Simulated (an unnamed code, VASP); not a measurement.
# Two plane-wave programs on B2AsN

File INCAR:

```
ALGO     = Normal         # electronic algorithm
EDIFF    = 1E-7           # SCF threshold, eV
ENCUT    = 520            # plane-wave cutoff, eV
GGA      = PE             # functional
ISIF     = 2              # what is computed and relaxed
ISMEAR   = -1             # smearing method
LASPH    = True           # aspherical terms in the spheres
LCHARG   = True           # write CHGCAR
LELF     = True           # ELF
LREAL    = False          # projectors in reciprocal space
LVHAR    = True         
LWAVE    = False          # write WAVECAR
NBANDS   = 16             # bands
NELM     = 100            # most SCF steps
PREC     = Accurate       # precision mode
SIGMA    = 0.02           # smearing width, eV
```

File KPOINTS:

```
k-points
0
Gamma
  8 8 6
```

Contents of POSCAR:

```
B2AsN
1.0
    2.9886495489     -0.0406456339      0.0000000000
   -0.0406456339      2.9886495489      0.0000000000
    0.0000000000      0.0000000000      4.2744726806
N B As
1 2 1
Direct
    0.0000000000      0.0000000000      0.0000000000
    0.0000000000      0.5000000000      0.8014307153
    0.5000000000      0.0000000000      0.1985692847
    0.5000000000      0.5000000000      0.5000000000
```

Input for the unnamed code:

```yaml
crystal:
  lattice:
    - [2.9886495489, -0.0406456339, 0.0]
    - [-0.0406456339, 2.9886495489, 0.0]
    - [0.0, 0.0, 4.2744726806]
  atoms:
    - { symbol: "N", position: [0.0, 0.0, 0.0] }
    - { symbol: B, position: [0.0, 0.5, 0.8014307153] }
    - { symbol: As, position: [0.5, 0.5, 0.5] }
    - { symbol: B, position: [0.5, 0.0, 0.1985692847] }
kpoints:
  mp_grid: { grid: [8, 8, 6] }
  band_path:
    path:
      - [0.0, 0.0, 0.0]
      - [0.0, 0.5, 0.0]
      - [0.5, 0.5, 0.0]
      - [0.0, 0.0, 0.5]
      - [0.0, 0.5, 0.5]
      - [0.5, 0.5, 0.5]
      - [-0.023763, 0.020508, 0.0]
      - [0.0, 0.0, -0.060221]
    npoints: 1
hamiltonian:
  xc: pbe
scf:
  occupations: { method: fermi_dirac, width: 0.02 }
  n_extra_bands: 5
output:
  forces: true
  stress: true
  eigenvalues: true
```

Change from the starting cell: shear_xy strain -2.7%.

Alike in both runs: task single point; functional PBE; k mesh 8 × 8 × 6; occupations fermi-dirac, width 0.02 eV; no spin polarisation.

|  | VASP | unnamed code |
| --- | --- | --- |
| version | VASP 6.6.1 | unnamed code |
| potentials or method | VASP PAW PBE potentials, release 64 (N, B, As) | plane waves, PAW |
| plane-wave cutoff (eV) | 520 | 420 |
| valence electrons in the cell | 16 | 26 |

VASP gave:

| Property | Result |
| --- | --- |
| pressure (GPa) | 3.5 |
| rms of the force components (eV/Å) | 0.152 |

**Question.** Estimate the unnamed code's values.

**Answer.** Pressure (GPa): 2.6; rms of the force components (eV/Å): 0.111.

VASP's potentials hold 16 valence electrons a cell and the unnamed code's 26, so a difference there can come from the potentials and not from the codes.

How long it took:

- unnamed code: 3.5 s of wall time on 4 threads of an Arm Neoverse N1, started by `dft run input.yaml --threads 4 --pin off --max-ram 3686MiB --backend cpu --events-out ev --progress --plain --runs-dir out`.

Each time is that of a single run on a shared host, so it is rough. A time includes anything else that the run computed. The unnamed code was a development build. These times show the scale of the cost.
